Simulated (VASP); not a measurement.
# AgCl (Fm-3m) in VASP: a series of runs

AgCl is run at these levels: PBE, LDA, PBEsol, r2SCAN; tasks: single point.

Program: VASP 6.6.1. These are calculated values, not measurements. Logs are shortened: lines on timing, memory, paths and dates and some standing lists are left out, and cuts for length are marked.

**1. The cell of the first run**

It takes space group Fm-3m (No. 225, cubic). The conventional cell has a = 5.546 Å, b = 5.546 Å, c = 5.546 Å, α = 90.00°, β = 90.00°, γ = 90.00°. Ag (site symmetry m-3m) has 6 Cl at 2.77 Å within 3.7 Å. Within 3.7 Å of Cl (site symmetry m-3m) lie 6 Ag at 2.77 Å.

**2. Single point, PBE**

The input, INCAR:

```
SYSTEM = AgCl
PREC = Accurate ; ENCUT = 500
EDIFF = 1E-6 ; ISMEAR = 0
SIGMA = 0.01 ; LREAL = .FALSE.
LASPH = .TRUE. ; NELM = 120
ALGO = Normal ; ISIF = 2
LWAVE = .FALSE. ; LCHARG = .FALSE.
GGA = PE ; NBANDS = 16
GGA_COMPAT = .FALSE.
```

The input, KPOINTS:

```
regular mesh
0
G
  4 4 4
  0 0 0
```

The input, POSCAR:

```
AgCl
1.0
    0.0000000000      2.7731838126      2.7731838126
    2.7731838126      0.0000000000      2.7731838126
    2.7731838126      2.7731838126      0.0000000000
Ag Cl
1 1
Direct
    0.0000000000      0.0000000000      0.0000000000
    0.5000000000      0.5000000000      0.5000000000
```

Potentials or basis: VASP PAW PBE potentials, release 64 (Ag, Cl).

On the command line:

```bash
$ cat potpaw_PBE.64/Ag/POTCAR potpaw_PBE.64/Cl/POTCAR > POTCAR
$ mpirun -np 1 vasp_std > vasp.out
```

OUTCAR:

```text
SYSTEM = AgCl
   PREC = Accurate
   ENCUT = 500
   EDIFF = 1E-6
   ISMEAR = 0
   LREAL = .FALSE.
   LASPH = .TRUE.
   NELM = 120
   ISIF = 2
   GGA = PE

 ion  position               nearest neighbor table
   1  0.000  0.000  0.000-   2 2.77   2 2.77   2 2.77   2 2.77   2 2.77   2 2.77
   2  0.500  0.500  0.500-   1 2.77   1 2.77   1 2.77   1 2.77   1 2.77   1 2.77

  LATTYP: Found a face centered cubic cell.
 ALAT       =     5.5463676252

  Lattice vectors:

 A1 = (   0.0000000000,   2.7731838126,   2.7731838126)
 A2 = (   2.7731838126,   0.0000000000,   2.7731838126)
 A3 = (   2.7731838126,   2.7731838126,   0.0000000000)

Analysis of symmetry for initial positions (statically):
=====================================================================
 Subroutine PRICEL returns:
 Original cell was already a primitive cell.

 Routine SETGRP: Setting up the symmetry group for a
 face centered cubic supercell.

 Subroutine GETGRP returns: Found 48 space group operations
 (whereof 48 operations were pure point group operations)
 out of a pool of 48 trial point group operations.

The static configuration has the point symmetry O_h .

Analysis of symmetry for dynamics (positions and initial velocities):
=====================================================================
 Subroutine PRICEL returns:
 Original cell was already a primitive cell.

 Routine SETGRP: Setting up the symmetry group for a
 face centered cubic supercell.

 Subroutine GETGRP returns: Found 48 space group operations
 (whereof 48 operations were pure point group operations)
 out of a pool of 48 trial point group operations.

The dynamic configuration has the point symmetry O_h .

 Subroutine INISYM returns: Found 48 space group operations
 (whereof 48 operations are pure point group operations),
 and found     1 'primitive' translations

----------------------------------------------------------------------------------------

                                     Primitive cell

  volume of cell :      42.6546

  direct lattice vectors                    reciprocal lattice vectors
     0.000000000  2.773183813  2.773183813    -0.180298182  0.180298182  0.180298182
     2.773183813  0.000000000  2.773183813     0.180298182 -0.180298182  0.180298182
     2.773183813  2.773183813  0.000000000     0.180298182  0.180298182 -0.180298182

  length of vectors
     3.921874159  3.921874159  3.921874159     0.312285612  0.312285612  0.312285612

  position of ions in fractional coordinates (direct lattice)
     0.000000000  0.000000000  0.000000000
     0.500000000  0.500000000  0.500000000

  ion indices of the primitive-cell ions
   primitive index   ion index
                 1           1
                 2           2

----------------------------------------------------------------------------------------

 KPOINTS: regular mesh

Automatic generation of k-mesh.
 Grid dimensions read from file:
 generate k-points for:    4    4    4

 Generating k-lattice:

  Cartesian coordinates                     Fractional coordinates (reciprocal lattice)
    -0.045074546  0.045074546  0.045074546     0.250000000  0.000000000  0.000000000
     0.045074546 -0.045074546  0.045074546     0.000000000  0.250000000  0.000000000
     0.045074546  0.045074546 -0.045074546     0.000000000  0.000000000  0.250000000

  Length of vectors
     0.078071403  0.078071403  0.078071403

  Shift w.r.t. Gamma in fractional coordinates (k-lattice)
     0.000000000  0.000000000  0.000000000

 Subroutine IBZKPT returns following result:
 ===========================================

 Found      8 irreducible k-points:

 Following reciprocal coordinates:
            Coordinates               Weight
  0.000000  0.000000  0.000000      1.000000
  0.250000  0.000000  0.000000      8.000000
  0.500000  0.000000  0.000000      4.000000
  0.250000  0.250000  0.000000      6.000000
  0.500000  0.250000  0.000000     24.000000
 -0.250000  0.250000  0.000000     12.000000
  0.500000  0.500000  0.000000      3.000000
 -0.250000  0.500000  0.250000      6.000000
   k-points           NKPTS =      8   k-points in BZ     NKDIM =      8   number of bands    NBANDS=     16
   number of dos      NEDOS =    301   number of ions     NIONS =      2
   total plane-waves  NPLWV =  27000
   dimension x,y,z NGX =    30 NGY =   30 NGZ =   30
   dimension x,y,z NGXF=    60 NGYF=   60 NGZF=   60
   ions per type =               1   1
   NGX,Y,Z   is equivalent  to a cutoff of  12.72, 12.72, 12.72 a.u.
   NGXF,Y,Z  is equivalent  to a cutoff of  25.43, 25.43, 25.43 a.u.
 SYSTEM =  AgCl
   PREC   = accura    normal or accurate (medium, high low for compatibility)
   ISTART =      0    job   : 0-new  1-cont  2-samecut
   ICHARG =      2    charge: 1-file 2-atom 10-const
   ISPIN  =      1    spin polarized calculation?
   LNONCOLLINEAR =      F non collinear calculations
   LSORBIT =      F    spin-orbit coupling
   LASPH  =      T    aspherical Exc in radial PAW
   ENCUT  =  500.0 eV  36.75 Ry    6.06 a.u.   7.15  7.15  7.15*2*pi/ulx,y,z
   NELM   =    120;   NELMIN=  2; NELMDL= -5     # of ELM steps
   EDIFF  = 0.1E-05   stopping-criterion for ELM
   LREAL  =      F    real-space projection
   EDIFFG = 0.1E-04   stopping-criterion for IOM
   NSW    =      0    number of steps for IOM
   IBRION =     -1    ionic relax: 0-MD 1-quasi-New 2-CG
   NFREE  =      0    steps in history (QN), initial steepest desc. (CG)
   ISIF   =      2    stress and relaxation
   ISYM   =      2    0-nonsym 1-usesym 2-fastsym
   POTIM  = 0.5000    time-step for ionic-motion
   TEBEG  =    0.0;   TEEND  =   0.0 temperature during run
   PSTRESS=    0.0 pullay stress
   NELECT =      18.0000    total number of electrons
   NUPDOWN=      -1.0000    fix difference up-down
   EMIN   =  10.00;   EMAX   =-10.00  energy-range for DOS
   EFERMI =   0.00;   METHOD = LEGACY
   ISMEAR =     0;   SIGMA  =   0.01  broadening in eV -4-tet -1-fermi 0-gaus
   EFERMI_NEDOS =   21; number of points for ismear=-14 and -15
   IALGO  =     38    algorithm
   IMIX   =      4    mixing-type and parameters
     AMIX     =   0.40;   BMIX     =  1.00
     AMIX_MAG =   1.60;   BMIX_MAG =  1.00
  volume/ion in A,a.u.               =      21.33       143.92
  Fermi-wavevector in a.u.,A,eV,Ry     =   1.227940  2.320469 20.515350  1.507836
  Thomas-Fermi vector in A             =   2.362884
   LORBIT       =      0    0 simple, 1 ext, 2 COOP (PROOUT), +10 PAW based schemes
   GGA     = PE    functional components
   LHFCALC =     F    Hartree Fock is set to
   AEXX    =    0.0000 exact exchange contribution
   IVDW    =     0    specifies the selected vdW correction
   LEPSILON=     F    determine dielectric tensor
   LRPA    =     F    only Hartree local field effects (RPA)
 non-spin polarized calculation
 Gauss-broadening in eV      SIGMA  =   0.01
  energy-cutoff  :      500.00
  volume of cell :       42.65
 maximum number of plane-waves:      1106
 NGX is ok and might be reduce to    30
   NGX = 15   NGY = 15   NGZ = 15

 number of electron      18.0000005 magnetization

 Free energy of the ion-electron system (eV)
  ---------------------------------------------------
  ext. energy  EPLUGINS =         0.00000000
  ---------------------------------------------------
  free energy    TOTEN  =        -5.38206677 eV

  energy without entropy =       -5.38206677  energy(sigma->0) =       -5.38206677

 E-fermi :   3.8908     XC(G=0):  -9.9619

 val. band max:        3.8247739626   @ k =   0.5000   0.0000   0.0000
 cond. band min:       4.7296890701   @ k =   0.0000   0.0000   0.0000
 fundamental gap:      0.9049151075
 Fermi energy:         3.8907968380

 k-point     1 :       0.0000    0.0000    0.0000
  band No.  band energies     occupation
      1     -11.3189      2.00000
      2       1.3800      2.00000
      3       1.3800      2.00000
      4       1.3800      2.00000
      5       1.4218      2.00000
      6       1.4218      2.00000
[... 8 lines left out ...]
     15      17.1349      0.00000
     16      17.1349      0.00000

 k-point     2 :       0.2500    0.0000    0.0000
  band No.  band energies     occupation
      1     -11.1081      2.00000
      2      -0.3534      2.00000
      3       0.1591      2.00000
      4       0.1591      2.00000
      5       1.5602      2.00000
      6       1.5602      2.00000
[... 8 lines left out ...]
     15      16.1029      0.00000
     16      16.4278      0.00000

 k-point     3 :       0.5000    0.0000    0.0000
  band No.  band energies     occupation
      1     -10.8780      2.00000
      2      -1.4149      2.00000
      3      -0.3314      2.00000
      4      -0.3314      2.00000
      5       1.7466      2.00000
      6       1.7466      2.00000
[... 8 lines left out ...]
     15      17.5498      0.00000
     16      17.5498      0.00000

 k-point     4 :       0.2500    0.2500    0.0000
  band No.  band energies     occupation
      1     -11.0664      2.00000
      2      -0.6376      2.00000
      3       0.7752      2.00000
      4       0.7752      2.00000
      5       1.2162      2.00000
      6       1.5154      2.00000
[... 8 lines left out ...]
     15      18.2493      0.00000
     16      19.9019      0.00000

 k-point     5 :       0.5000    0.2500    0.0000
  band No.  band energies     occupation
      1     -10.8705      2.00000
      2      -0.8147      2.00000
      3      -0.2029      2.00000
      4       0.0264      2.00000
      5       1.5141      2.00000
      6       1.7958      2.00000
[... 8 lines left out ...]
     15      18.1370      0.00000
     16      19.0625      0.00000

 k-point     6 :      -0.2500    0.2500    0.0000
  band No.  band energies     occupation
      1     -10.9144      2.00000
      2      -0.9590      2.00000
      3      -0.2593      2.00000
      4       0.0850      2.00000
      5       1.6463      2.00000
      6       1.7365      2.00000
[... 8 lines left out ...]
     15      18.0596      0.00000
     16      19.6279      0.00000

 k-point     7 :       0.5000    0.5000    0.0000
  band No.  band energies     occupation
      1     -10.8614      2.00000
      2      -0.4960      2.00000
      3       0.7702      2.00000
      4       0.7702      2.00000
      5       1.0551      2.00000
      6       1.6106      2.00000
[... 8 lines left out ...]
     15      18.9912      0.00000
     16      18.9912      0.00000

 k-point     8 :      -0.2500    0.5000    0.2500
  band No.  band energies     occupation
      1     -10.8272      2.00000
      2      -0.3738      2.00000
      3      -0.1632      2.00000
      4      -0.1632      2.00000
      5       1.8330      2.00000
      6       1.8330      2.00000
[... 8 lines left out ...]
     15      17.3497      0.00000
     16      18.9570      0.00000

------------------------ aborting loop because EDIFF is reached ----------------------------------------

  FORCE on cell =-STRESS in cart. coord.  units (eV):
  Direction    XX          YY          ZZ          XY          YZ          ZX
  --------------------------------------------------------------------------------------
  -------------------------------------------------------------------------------------
  Total        0.4354760      0.4354760      0.4354760      0.0000000     -0.0000000      0.0000000
  in kB       16.3571951     16.3571951     16.3571951      0.0000000     -0.0000000      0.0000000
  external PRESSURE =      16.3571951 kB  Pullay stress =       0.0000000 kB

 VOLUME and BASIS-vectors are now :
 -----------------------------------------------------------------------------
  energy-cutoff  :      500.00
  volume of cell :       42.65
      direct lattice vectors                 reciprocal lattice vectors
     0.000000000  2.773183813  2.773183813    -0.180298182  0.180298182  0.180298182
     2.773183813  0.000000000  2.773183813     0.180298182 -0.180298182  0.180298182
     2.773183813  2.773183813  0.000000000     0.180298182  0.180298182 -0.180298182

 POSITION                                       TOTAL-FORCE (eV/Angst)
 -----------------------------------------------------------------------------------
      0.00000      0.00000      0.00000         0.000000     -0.000000      0.000000
      2.77318      2.77318      2.77318        -0.000000      0.000000      0.000000
 -----------------------------------------------------------------------------------
    total drift:                               -0.000000      0.000000      0.000000

  FREE ENERGIE OF THE ION-ELECTRON SYSTEM (eV)
  ---------------------------------------------------
  free  energy   TOTEN  =        -5.3820667725 eV

  energy  without entropy=       -5.3820667725  energy(sigma->0) =       -5.38206677
```

Run time: 12 s. Hardware: 1 thread of Intel Xeon 8259CL, shared host; peak memory 0.16 GiB.

What came out:

| Property | Result |
| --- | --- |
| Free energy | -5.3821 eV |
| Pressure | 1.6 GPa |
| Band gap on the k mesh | 0.90 eV (least direct gap 3.22 eV) |

Levels at points of the mesh, in eV from the valence-band top:
| k point | band 5 | band 6 | band 7 | band 8 | band 9 | band 10 | band 11 | band 12 | band 13 | band 14 |
| --- | --- | --- | --- | --- | --- | --- | --- | --- | --- | --- |
| (0.00, 0.00, 0.00) | -2.40 | -2.40 | -2.32 | -2.32 | -2.32 | 0.90 | 10.85 | 10.85 | 10.85 | 12.38 |
| (0.50, 0.00, 0.00) | -2.08 | -2.08 | -1.76 | 0.00 | 0.00 | 4.24 | 6.53 | 7.67 | 7.67 | 13.58 |
| (0.50, 0.50, 0.00) | -2.77 | -2.21 | -1.96 | -1.96 | -1.87 | 2.38 | 8.02 | 8.63 | 11.51 | 11.51 |

Caveat: the k points lie up to 0.49 Å⁻¹ apart. A k mesh can miss the band edges.

**3. Single point, LDA**

The input, INCAR:

```
SYSTEM = AgCl
PREC = Accurate ; ENCUT = 500
EDIFF = 1E-6 ; ISMEAR = 0
SIGMA = 0.01 ; LREAL = .False.
LASPH = .True. ; NELM = 120
ALGO = Normal ; ISIF = 2
LWAVE = .False. ; LCHARG = .True.
GGA = CA ; LELF = .True.
LVHAR = .True. ; NBANDS = 16
GGA_COMPAT = .False.
```

The input, KPOINTS:

```
Automatic mesh
0
Gamma
  4 4 4
  0 0 0
```

POSCAR is that of step 2.

Potentials or basis: VASP PAW LDA potentials, release 64 (Ag, Cl).

On the command line:

```bash
$ cat potpaw_LDA.64/Ag/POTCAR potpaw_LDA.64/Cl/POTCAR > POTCAR
$ mpirun -np 1 vasp_std > vasp.out
```

Wall time 12 s (1 thread of Intel Xeon 8259CL, shared host); peak memory 0.14 GiB.

Results (log left out):

```
Free energy            : -6.6968 eV
Pressure               : -5.4 GPa
Band gap on the k mesh : 0.64 eV (least direct gap 2.94 eV)
```

Levels at points of the mesh, in eV from the valence-band top:
```csv
k point,band 6,band 7,band 8,band 9,band 10,band 11,band 12,band 13
"(0.00, 0.00, 0.00)",-2.49,-2.30,-2.30,-2.30,0.64,10.73,10.73,10.73
"(0.50, 0.00, 0.00)",-2.15,-1.83,0.00,0.00,3.96,6.34,7.44,7.44
"(0.50, 0.50, 0.00)",-2.29,-2.02,-2.02,-1.94,2.11,7.84,8.38,11.22
```

Caveat: the k points lie up to 0.49 Å⁻¹ apart; semilocal functionals underestimate gaps, and a narrow one can read as zero.

**4. Single point, PBEsol**

The input, INCAR:

```
ALGO = Normal
EDIFF = 1E-6
ENCUT = 500
GGA = PS
GGA_COMPAT = False
ISIF = 2
ISMEAR = 0
LASPH = True
LCHARG = False
LREAL = False
LWAVE = False
NBANDS = 16
NELM = 120
PREC = Accurate
SIGMA = 0.01
```

The input, KPOINTS:

```
k-points
0
Gamma
  4 4 4
```

POSCAR is that of step 3.

Potentials or basis: VASP PAW PBE potentials, release 64 (Ag, Cl).

On the command line:

```bash
$ cat potpaw_PBE.64/Ag/POTCAR potpaw_PBE.64/Cl/POTCAR > POTCAR
$ mpirun -np 1 vasp_std > vasp.out
```

It took 14 s on 1 thread of Intel Xeon 8259CL, shared host; peak memory 0.16 GiB.

It converged, with:

- Free energy: -6.0270 eV
- Pressure: -2.6 GPa
- Band gap on the k mesh: 0.73 eV (least direct gap 3.05 eV)

Levels at points of the mesh, in eV from the valence-band top:
```tsv
k point	band 6	band 7	band 8	band 9	band 10	band 11	band 12	band 13
(0.00, 0.00, 0.00)	-2.44	-2.33	-2.33	-2.33	0.73	10.74	10.74	10.74
(0.50, 0.00, 0.00)	-2.10	-1.79	0.00	0.00	4.03	6.44	7.52	7.52
(0.50, 0.50, 0.00)	-2.25	-1.98	-1.98	-1.90	2.23	7.85	8.46	11.35
```

Caveat: the k points lie up to 0.49 Å⁻¹ apart; semilocal functionals underestimate gaps, and a narrow one can read as zero; the PAW data sets were made with another functional, which shifts forces and pressure a little. A k mesh can miss the band edges.

**5. Single point, r2SCAN**

POSCAR is that of step 4.

The input, INCAR.step1:

```
PREC = Accurate
ENCUT = 550
ISMEAR = 0
SIGMA = 0.01
LREAL = False
LASPH = True
NELM = 120
NBANDS = 16
GGA = PE
ALGO = Normal
EDIFF = 1E-5
LWAVE = True
LCHARG = False
GGA_COMPAT = False
```

The input, INCAR.step2:

```
PREC = Accurate
ENCUT = 550
EDIFF = 1E-6
ISMEAR = 0
SIGMA = 0.01
LREAL = False
LASPH = True
NELM = 120
ALGO = Normal
ISIF = 2
LWAVE = False
LCHARG = False
METAGGA = R2SCAN
LMIXTAU = True
NBANDS = 16
ISTART = 1
GGA_COMPAT = False
```

The input, KPOINTS:

```
Automatic mesh
0
Gamma
  4 4 4
```

On the command line:

```bash
$ cat potpaw_PBE.64/Ag/POTCAR potpaw_PBE.64/Cl/POTCAR > POTCAR
$ cp INCAR.step1 INCAR
$ mpirun -np 1 vasp_std > vasp.out
$ cp INCAR.step2 INCAR
$ mpirun -np 1 vasp_std > vasp.out
```

Wall time 90 s (1 thread of Intel Xeon 8259CL, shared host); peak memory 0.17 GiB.

The run converged. Its results:

```yaml
Free_energy: -28.6337 eV
Pressure: 0.0 GPa
Band_gap_on_the_k_mesh: 1.42 eV (least direct gap 3.80 eV)
```

Levels at points of the mesh, in eV from the valence-band top:
| k point | band 6 | band 7 | band 8 | band 9 | band 10 | band 11 | band 12 | band 13 |
| --- | --- | --- | --- | --- | --- | --- | --- | --- |
| (0.00, 0.00, 0.00) | -2.44 | -2.44 | -2.38 | -2.38 | 1.42 | 11.34 | 11.34 | 11.34 |
| (0.50, 0.00, 0.00) | -2.07 | -1.76 | 0.00 | 0.00 | 4.70 | 7.16 | 8.27 | 8.27 |
| (0.50, 0.50, 0.00) | -2.20 | -1.96 | -1.96 | -1.85 | 2.92 | 8.34 | 9.24 | 12.34 |

Caveat: the k points lie up to 0.49 Å⁻¹ apart; the PAW data sets were made with another functional, which shifts forces and pressure a little.

**6. Single point, PBE**

The input, INCAR:

```
SYSTEM = AgCl
PREC = Accurate ; ENCUT = 500
EDIFF = 1E-6 ; ISMEAR = 0
SIGMA = 0.01 ; LREAL = .FALSE.
LASPH = .TRUE. ; NELM = 120
ALGO = Normal ; ISIF = 2
LWAVE = .FALSE. ; LCHARG = .FALSE.
GGA = PE ; NBANDS = 16
GGA_COMPAT = .FALSE.
```

The input, KPOINTS:

```
regular mesh
0
G
  8 8 8
  0 0 0
```

POSCAR is that of step 5.

Potentials or basis: VASP PAW PBE potentials, release 64 (Ag, Cl).

On the command line:

```bash
$ cat potpaw_PBE.64/Ag/POTCAR potpaw_PBE.64/Cl/POTCAR > POTCAR
$ mpirun -np 1 vasp_std > vasp.out
```

It took 38 s on 1 thread of Intel Xeon 8259CL, shared host; peak memory 0.17 GiB.

The run converged. Its results:

* Free energy: -5.3944 eV
* Pressure: 1.5 GPa
* Band gap on the k mesh: 0.91 eV (least direct gap 3.18 eV)

Levels at points of the mesh, in eV from the valence-band top:
| k point | band 6 | band 7 | band 8 | band 9 | band 10 | band 11 | band 12 | band 13 |
| --- | --- | --- | --- | --- | --- | --- | --- | --- |
| (0.00, 0.00, 0.00) | -2.40 | -2.32 | -2.32 | -2.32 | 0.91 | 10.85 | 10.85 | 10.85 |
| (0.50, 0.00, 0.00) | -2.07 | -1.76 | 0.00 | 0.00 | 4.24 | 6.53 | 7.67 | 7.67 |
| (0.50, 0.50, 0.00) | -2.21 | -1.95 | -1.95 | -1.87 | 2.38 | 8.03 | 8.63 | 11.51 |

**7. The runs side by side**

```csv
level,potentials or basis,k mesh,cutoff (eV),gap on the mesh (eV),pressure (GPa)
PBE,"VASP PAW PBE potentials, release 64 (Ag, Cl)",4 × 4 × 4,500,0.90,1.6
LDA,"VASP PAW LDA potentials, release 64 (Ag, Cl)",4 × 4 × 4,500,0.64,-5.4
PBEsol,"VASP PAW PBE potentials, release 64 (Ag, Cl)",4 × 4 × 4,500,0.73,-2.6
r2SCAN,"VASP PAW PBE potentials, release 64 (Ag, Cl)",4 × 4 × 4,550,1.42,0.0
PBE,"VASP PAW PBE potentials, release 64 (Ag, Cl)",8 × 8 × 8,500,0.91,1.5
```

Alike in all rows: task single point; no spin polarisation; cell as given; smearing gaussian 0.01 eV.

Caveats: some runs use coarse meshes; semilocal functionals underestimate gaps, and a narrow one can read as zero (at least some runs); the PAW data sets were made with another functional, which shifts forces and pressure a little (at least some runs).

Total energies depend on the potentials used, so only differences within one code and one set of settings carry meaning.
